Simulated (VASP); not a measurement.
# AcCuGe (P-6m2) in VASP: further runs

AcCuGe is run at these levels: LDA; tasks: single point, relaxation of shape and atoms at fixed volume.

All numbers are computed with VASP 6.6.1; they aren't measurements. Logs are shortened: lines on timing, memory, paths and dates and some standing lists are left out, and cuts for length are marked.

### 1 The cell of the first run

Symmetry: P-6m2, No. 187, hexagonal system. Conventional cell: a = 4.364 Å, b = 4.364 Å, c = 4.700 Å, α = 90.00°, β = 90.00°, γ = 120.00°. Within 4.5 Å of Ac (site symmetry -6m2) lie 6 Cu at 3.45 Å and 6 Ge at 3.45 Å and 6 Ac at 4.36 Å. Within 3.3 Å of Cu (site symmetry -6m2) lie 3 Ge at 2.52 Å. Within 3.3 Å of Ge (site symmetry -6m2) lie 3 Cu at 2.52 Å.

### 2 Single point, LDA

Contents of INCAR:

```
SYSTEM = AcCuGe
PREC     = Accurate       ! precision mode
ENCUT    = 520            ! plane-wave cutoff, eV
EDIFF    = 1E-7           ! SCF threshold, eV
ISMEAR   = 0              ! smearing method
SIGMA    = 0.05           ! smearing width, eV
LREAL    = .False.        ! projectors in reciprocal space
LASPH    = .True.         ! aspherical terms in the spheres
NELM     = 100            ! most SCF steps
ALGO     = Normal         ! electronic algorithm
ISIF     = 2              ! what is computed and relaxed
LWAVE    = .False.        ! write WAVECAR
LCHARG   = .False.        ! write CHGCAR
NBANDS   = 25             ! bands
```

Contents of KPOINTS:

```
regular mesh
0
Gamma
  6 6 4
  0 0 0
```

Contents of POSCAR:

```
AcCuGe
1.0
    4.3644325515      0.0000000000      0.0000000000
   -2.1822162757      3.7797094627      0.0000000000
    0.0000000000      0.0000000000      4.7003061921
Ac Cu Ge
1 1 1
Direct
    0.0000000000      0.0000000000      0.0000000000
    0.6666666667      0.3333333333      0.5000000000
    0.3333333333      0.6666666667      0.5000000000
```

Potentials or basis: VASP PAW LDA potentials, release 64 (Ac, Cu, Ge_d).

Launch:

```console
cat potpaw_LDA.64/Ac/POTCAR potpaw_LDA.64/Cu/POTCAR potpaw_LDA.64/Ge_d/POTCAR > POTCAR
mpirun -np 1 vasp_std > vasp.out
```

OUTCAR:

```text
SYSTEM = AcCuGe
   PREC = Accurate
   ENCUT = 520
   EDIFF = 1E-7
   ISMEAR = 0
   LREAL = .False.
   LASPH = .True.
   NELM = 100
   ISIF = 2

 ion  position               nearest neighbor table
   1  0.000  0.000  0.000-
   2  0.667  0.333  0.500-   3 2.52   3 2.52   3 2.52
   3  0.333  0.667  0.500-   2 2.52   2 2.52   2 2.52

  LATTYP: Found a hexagonal cell.
 ALAT       =     4.3644325515
 C/A-ratio  =     1.0769570011

  Lattice vectors:

 A1 = (   4.3644325515,   0.0000000000,   0.0000000000)
 A2 = (  -2.1822162757,   3.7797094627,   0.0000000000)
 A3 = (   0.0000000000,   0.0000000000,   4.7003061921)

Analysis of symmetry for initial positions (statically):
=====================================================================
 Subroutine PRICEL returns:
 Original cell was already a primitive cell.

 Routine SETGRP: Setting up the symmetry group for a
 hexagonal supercell.

 Subroutine GETGRP returns: Found 12 space group operations
 (whereof 12 operations were pure point group operations)
 out of a pool of 24 trial point group operations.

The static configuration has the point symmetry D_3h.

Analysis of symmetry for dynamics (positions and initial velocities):
=====================================================================
 Subroutine PRICEL returns:
 Original cell was already a primitive cell.

 Routine SETGRP: Setting up the symmetry group for a
 hexagonal supercell.

 Subroutine GETGRP returns: Found 12 space group operations
 (whereof 12 operations were pure point group operations)
 out of a pool of 24 trial point group operations.

The dynamic configuration has the point symmetry D_3h.

 Subroutine INISYM returns: Found 12 space group operations
 (whereof 12 operations are pure point group operations),
 and found     1 'primitive' translations

----------------------------------------------------------------------------------------

                                     Primitive cell

  volume of cell :      77.5376

  direct lattice vectors                    reciprocal lattice vectors
     4.364432552  0.000000000  0.000000000     0.229124861  0.132285300  0.000000000
    -2.182216276  3.779709463  0.000000000     0.000000000  0.264570600  0.000000000
     0.000000000  0.000000000  4.700306192     0.000000000  0.000000000  0.212752097

  length of vectors
     4.364432552  4.364432551  4.700306192     0.264570600  0.264570600  0.212752097

  position of ions in fractional coordinates (direct lattice)
     0.000000000  0.000000000  0.000000000
     0.666666667  0.333333333  0.500000000
     0.333333333  0.666666667  0.500000000

  ion indices of the primitive-cell ions
   primitive index   ion index
                 1           1
                 2           2
                 3           3

----------------------------------------------------------------------------------------

 KPOINTS: regular mesh

Automatic generation of k-mesh.
 Grid dimensions read from file:
 generate k-points for:    6    6    4

 Generating k-lattice:

  Cartesian coordinates                     Fractional coordinates (reciprocal lattice)
     0.038187477  0.022047550  0.000000000     0.166666667 -0.000000000  0.000000000
     0.000000000  0.044095100  0.000000000     0.000000000  0.166666667  0.000000000
     0.000000000  0.000000000  0.053188024     0.000000000  0.000000000  0.250000000

  Length of vectors
     0.044095100  0.044095100  0.053188024

  Shift w.r.t. Gamma in fractional coordinates (k-lattice)
     0.000000000  0.000000000  0.000000000

 Subroutine IBZKPT returns following result:
 ===========================================

 Found     21 irreducible k-points:

 Following reciprocal coordinates:
            Coordinates               Weight
  0.000000  0.000000  0.000000      1.000000
  0.166667  0.000000  0.000000      6.000000
  0.333333  0.000000  0.000000      6.000000
  0.500000  0.000000  0.000000      3.000000
  0.166667  0.166667  0.000000      6.000000
  0.333333  0.166667  0.000000     12.000000
[... 13 lines left out ...]
  0.333333  0.166667  0.500000     12.000000
  0.333333  0.333333  0.500000      2.000000
   k-points           NKPTS =     21   k-points in BZ     NKDIM =     21   number of bands    NBANDS=     25
   number of dos      NEDOS =    301   number of ions     NIONS =      3
   total plane-waves  NPLWV =  36864
   dimension x,y,z NGX =    32 NGY =   32 NGZ =   36
   dimension x,y,z NGXF=    64 NGYF=   64 NGZF=   72
   ions per type =               1   1   1
   NGX,Y,Z   is equivalent  to a cutoff of  12.19, 12.19, 12.73 a.u.
   NGXF,Y,Z  is equivalent  to a cutoff of  24.38, 24.38, 25.47 a.u.
 SYSTEM =  AcCuGe
   PREC   = accura    normal or accurate (medium, high low for compatibility)
   ISTART =      0    job   : 0-new  1-cont  2-samecut
   ICHARG =      2    charge: 1-file 2-atom 10-const
   ISPIN  =      1    spin polarized calculation?
   LNONCOLLINEAR =      F non collinear calculations
   LSORBIT =      F    spin-orbit coupling
   LASPH  =      T    aspherical Exc in radial PAW
   ENCUT  =  520.0 eV  38.22 Ry    6.18 a.u.   8.11  8.11  8.74*2*pi/ulx,y,z
   NELM   =    100;   NELMIN=  2; NELMDL= -5     # of ELM steps
   EDIFF  = 0.1E-06   stopping-criterion for ELM
   LREAL  =      F    real-space projection
   EDIFFG = 0.1E-05   stopping-criterion for IOM
   NSW    =      0    number of steps for IOM
   IBRION =     -1    ionic relax: 0-MD 1-quasi-New 2-CG
   NFREE  =      0    steps in history (QN), initial steepest desc. (CG)
   ISIF   =      2    stress and relaxation
   ISYM   =      2    0-nonsym 1-usesym 2-fastsym
   POTIM  = 0.5000    time-step for ionic-motion
   TEBEG  =    0.0;   TEEND  =   0.0 temperature during run
   PSTRESS=    0.0 pullay stress
   NELECT =      36.0000    total number of electrons
   NUPDOWN=      -1.0000    fix difference up-down
   EMIN   =  10.00;   EMAX   =-10.00  energy-range for DOS
   EFERMI =   0.00;   METHOD = LEGACY
   ISMEAR =     0;   SIGMA  =   0.05  broadening in eV -4-tet -1-fermi 0-gaus
   EFERMI_NEDOS =   21; number of points for ismear=-14 and -15
   IALGO  =     38    algorithm
   IMIX   =      4    mixing-type and parameters
     AMIX     =   0.40;   BMIX     =  1.00
     AMIX_MAG =   1.60;   BMIX_MAG =  1.00
  volume/ion in A,a.u.               =      25.85       174.42
  Fermi-wavevector in a.u.,A,eV,Ry     =   1.267666  2.395542 21.864254  1.606977
  Thomas-Fermi vector in A             =   2.400802
   LORBIT       =      0    0 simple, 1 ext, 2 COOP (PROOUT), +10 PAW based schemes
   GGA     = CA    functional components
   LHFCALC =     F    Hartree Fock is set to
   AEXX    =    0.0000 exact exchange contribution
   IVDW    =     0    specifies the selected vdW correction
   LEPSILON=     F    determine dielectric tensor
   LRPA    =     F    only Hartree local field effects (RPA)
 non-spin polarized calculation
 Gauss-broadening in eV      SIGMA  =   0.05
  energy-cutoff  :      520.00
  volume of cell :       77.54
 maximum number of plane-waves:      2103
   NGX = 17   NGY = 17   NGZ = 17

 number of electron      36.0000022 magnetization

 Free energy of the ion-electron system (eV)
  ---------------------------------------------------
  ext. energy  EPLUGINS =         0.00000000
  ---------------------------------------------------
  free energy    TOTEN  =       -15.98568440 eV

  energy without entropy =      -15.97494979  energy(sigma->0) =      -15.98031710

 E-fermi :   5.7318     XC(G=0): -10.4937

 val. band max:        5.7303317317   @ k =   0.1667   0.0000   0.5000
 cond. band min:       5.7436429256   @ k =   0.1667   0.1667   0.5000
 fundamental gap:      0.0133111939
 Fermi energy:         5.7318425929

 k-point     1 :       0.0000    0.0000    0.0000
  band No.  band energies     occupation
      1     -29.5506      2.00000
      2     -18.0781      2.00000
      3     -18.0781      2.00000
      4     -18.0720      2.00000
      5     -18.0701      2.00000
      6     -18.0701      2.00000
[... 17 lines left out ...]
     24       9.4759      0.00000
     25       9.9039      0.00000

 k-point     2 :       0.1667    0.0000    0.0000
  band No.  band energies     occupation
      1     -29.5457      2.00000
      2     -18.0783      2.00000
      3     -18.0776      2.00000
      4     -18.0716      2.00000
      5     -18.0705      2.00000
      6     -18.0702      2.00000
[... 17 lines left out ...]
     24       9.4642      0.00000
     25      10.1476      0.00000

 k-point     3 :       0.3333    0.0000    0.0000
  band No.  band energies     occupation
      1     -29.5358      2.00000
      2     -18.0788      2.00000
      3     -18.0766      2.00000
      4     -18.0714      2.00000
      5     -18.0708      2.00000
      6     -18.0704      2.00000
[... 17 lines left out ...]
     24       9.3779      0.00000
     25      10.6499      0.00000

 k-point     4 :       0.5000    0.0000    0.0000
  band No.  band energies     occupation
      1     -29.5309      2.00000
      2     -18.0790      2.00000
      3     -18.0761      2.00000
      4     -18.0718      2.00000
      5     -18.0705      2.00000
      6     -18.0704      2.00000
[... 17 lines left out ...]
     24      10.1219      0.00000
     25      10.5037      0.00000
[... 393 lines left out ...]
 k-point    19 :       0.1667    0.1667    0.5000
  band No.  band energies     occupation
      1     -29.5346      2.00000
      2     -18.0786      2.00000
      3     -18.0770      2.00000
      4     -18.0711      2.00000
      5     -18.0706      2.00000
      6     -18.0700      2.00000
[... 17 lines left out ...]
     24      10.5826      0.00000
     25      10.5838      0.00000

 k-point    20 :       0.3333    0.1667    0.5000
  band No.  band energies     occupation
      1     -29.5274      2.00000
      2     -18.0789      2.00000
      3     -18.0766      2.00000
      4     -18.0715      2.00000
      5     -18.0705      2.00000
      6     -18.0693      2.00000
[... 17 lines left out ...]
     24      10.4462      0.00000
     25      10.7976      0.00000

 k-point    21 :       0.3333    0.3333    0.5000
  band No.  band energies     occupation
      1     -29.5250      2.00000
      2     -18.0781      2.00000
      3     -18.0774      2.00000
      4     -18.0717      2.00000
      5     -18.0704      2.00000
      6     -18.0692      2.00000
[... 17 lines left out ...]
     24      10.3869      0.00000
     25      10.4821      0.00000

------------------------ aborting loop because EDIFF is reached ----------------------------------------

  FORCE on cell =-STRESS in cart. coord.  units (eV):
  Direction    XX          YY          ZZ          XY          YZ          ZX
  --------------------------------------------------------------------------------------
  -------------------------------------------------------------------------------------
  Total       -3.7933206     -3.7933206     -4.6243358     -0.0000000     -0.0000000      0.0000000
  in kB      -78.3822593    -78.3822593    -95.5537181     -0.0000000     -0.0000000      0.0000000
  external PRESSURE =     -84.1060789 kB  Pullay stress =       0.0000000 kB

 VOLUME and BASIS-vectors are now :
 -----------------------------------------------------------------------------
  energy-cutoff  :      520.00
  volume of cell :       77.54
      direct lattice vectors                 reciprocal lattice vectors
     4.364432552  0.000000000  0.000000000     0.229124861  0.132285300  0.000000000
    -2.182216276  3.779709463  0.000000000     0.000000000  0.264570600  0.000000000
     0.000000000  0.000000000  4.700306192     0.000000000  0.000000000  0.212752097

 POSITION                                       TOTAL-FORCE (eV/Angst)
 -----------------------------------------------------------------------------------
      0.00000      0.00000      0.00000        -0.000000      0.000000      0.000000
      2.18222      1.25990      2.35015        -0.000000     -0.000000      0.000000
     -0.00000      2.51981      2.35015         0.000000      0.000000      0.000000
 -----------------------------------------------------------------------------------
    total drift:                                0.000001     -0.000001     -0.000000

  FREE ENERGIE OF THE ION-ELECTRON SYSTEM (eV)
  ---------------------------------------------------
  free  energy   TOTEN  =       -15.9856844022 eV

  energy  without entropy=      -15.9749497887  energy(sigma->0) =      -15.98031710
```

Wall time 45 s (1 thread of Intel Xeon Platinum 8488C (Sapphire Rapids), shared host); peak memory 0.19 GiB.

What came out:

| Property | Result |
| --- | --- |
| Free energy | -15.9857 eV |
| Pressure | -8.4 GPa |
| Band gap on the k mesh | zero (bands 18 and 19 overlap by 1.02 eV) |

Caveat: the cell stands under tension; spin-orbit coupling is left out, which moves the levels of the heavy elements.

### 3 Single point, LDA

This run uses another cell than the first one, of 22.28 Å³/atom.

Contents of INCAR:

```
SYSTEM = AcCuGe
PREC = Accurate ; ENCUT = 520
EDIFF = 1E-7 ; ISMEAR = 0
SIGMA = 0.05 ; LREAL = .False.
LASPH = .True. ; NELM = 100
ALGO = Normal ; ISIF = 2
LWAVE = .False. ; LCHARG = .False.
GGA = CA ; NBANDS = 25
```

Contents of KPOINTS:

```
regular mesh
0
Gamma
  8 8 8
  0 0 0
```

Contents of POSCAR:

```
AcCuGe
1.0
    4.2212192850      0.0000000000      0.0000000000
   -2.1106096425      3.6556831358      0.0000000000
    0.0000000000      0.0000000000      4.3307850980
Ac Cu Ge
1 1 1
Direct
    0.0000000000      0.0000000000      0.0000000000
    0.6666666667      0.3333333333      0.5000000000
    0.3333333333      0.6666666667      0.5000000000
```

Potentials or basis: VASP PAW LDA potentials, release 64 (Ac, Cu, Ge_d).

Launch:

```console
cat potpaw_LDA.64/Ac/POTCAR potpaw_LDA.64/Cu/POTCAR potpaw_LDA.64/Ge_d/POTCAR > POTCAR
mpirun -np 1 vasp_std > vasp.out
```

It took 48 s on 1 thread of Intel Xeon Platinum 8488C (Sapphire Rapids), shared host; peak memory 0.23 GiB.

It converged, with:

* Free energy: -16.3465 eV
* Pressure: 0.6 GPa
* Band gap on the k mesh: zero (bands 18 and 19 overlap by 1.04 eV)

Stress tensor (GPa, compression positive):
```
0.65 0.00 0.00
0.00 0.65 0.00
0.00 0.00 0.45
```

Levels at points of the mesh, in eV from the Fermi level:
```tsv
k point	band 16	band 17	band 18	band 19	band 20	band 21
(0.00, 0.00, 0.00)	-0.27	-0.27	-0.11	0.06	1.04	3.89
(0.50, 0.00, 0.00)	-3.16	-0.83	-0.44	-0.15	2.59	3.78
(0.00, 0.00, 0.50)	-3.10	0.89	0.89	1.99	1.99	2.11
(0.50, 0.00, 0.50)	-2.90	-1.86	-1.60	0.61	3.03	4.68
```

Caveat: spin-orbit coupling is left out, which moves the levels of the heavy elements.

(Part 1 of 2 ends here.)

The gap in the log of VASP goes by the Fermi energy; the results here count the filled bands.